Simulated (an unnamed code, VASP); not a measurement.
# Two plane-wave programs on Al

```
Al
1.0
     0.00000    1.99161    1.99161
     1.99161    0.00000    1.99161
     1.99161    1.99161    0.00000
Al
1
Direct
  0.00000 0.00000 0.00000
```

Alike in both runs: task single point; functional LDA; k mesh 5 × 5 × 5; occupations fermi-dirac, width 0.1 eV; no spin polarisation.

|  | VASP | unnamed code |
| --- | --- | --- |
| version | VASP 6.6.1 | unnamed code |
| potentials or method | VASP PAW LDA potentials, release 64 (Al), cutoff 520 eV | plane waves (420 eV) with PAW, scalar-relativistic |
| valence electrons in the cell | 3 | 3 |

The unnamed code gave:

```
pressure (GPa) : 1.9
```

**Question.** Estimate VASP's values.

**Answer.** Pressure (GPa): 2.0.

LDA's correlation is that of Perdew and Zunger in VASP and of Perdew and Wang (1992) in the unnamed code.

The k mesh is coarse, so the values compare programs but aren't converged.

How long it took:

- unnamed code: 0.22 s of wall time on 2 threads of an Arm Neoverse V1, started by `dft run input.yaml --threads 2 --pin off --max-ram 5120MiB --backend cpu --events-out ev --progress --plain --runs-dir out`.

Each run was timed once on a host shared with other jobs, which can slow it. A time includes anything else that the run computed. The unnamed code was a development build. These times show the scale of the cost.
